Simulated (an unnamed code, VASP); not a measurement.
## CrO2: VASP beside the unnamed code

```
CELL_PARAMETERS angstrom
2.58714 0.00000 0.00000
-1.29357 2.24053 0.00000
0.00000 0.00000 13.70084
ATOMIC_POSITIONS crystal
Cr 0.33333 0.66667 0.00000
O 0.66667 0.33333 0.91616
O 0.66667 0.33333 0.08384
```

Alike in both runs: functional PBEsol; k mesh 18 × 18 × 4; occupations gaussian, width 0.02 eV; no spin polarisation.

The unnamed code relaxed the structure, and its values are those at the end. VASP's run is a single point on that final structure, the one shown.

|  | VASP | unnamed code |
| --- | --- | --- |
| version | VASP 6.6.1 | unnamed code |
| potentials or method | VASP PAW PBE potentials, release 64 (Cr_sv, O) | scalar-relativistic, plane waves, PAW |
| plane-wave cutoff (eV) | 700 | 420 |
| valence electrons in the cell | 26 | 26 |

|  | VASP | unnamed code | unnamed code less VASP |
| --- | --- | --- | --- |
| gap on the k mesh at the Fermi level (eV) | 0.48 | 0.49 | +0.010 |
| least direct gap on the mesh (eV) | 1.73 | 1.74 | +0.003 |
| rms of the force components (eV/Å) | 0.015 | 0.004 | -0.0112 |

VASP's potentials were made for PBE, not for PBEsol. The functional is the same, so the differences come from potentials, cutoffs and numerics. The unnamed code's warnings: xc potential rough in thin density.

How long it took:

|  | VASP | unnamed code |
| --- | --- | --- |
| wall time | not given | 56 s |
| run on | 1 core | 1 thread |
| processor | Intel Xeon Platinum 8559C (Emerald Rapids) | virtual AMD Turin (Zen 5) |
| launch command | `mpirun -np 1 vasp_std > vasp.out` | `dft run input.yaml --threads 1 --pin off --max-ram 2560MiB --backend cpu --events-out ev --progress --plain --runs-dir out` |

Each time is that of a single run on a host shared with other jobs, which can slow it. The unnamed code's time covers its whole relaxation, of 3 steps. The unnamed code was a development build.
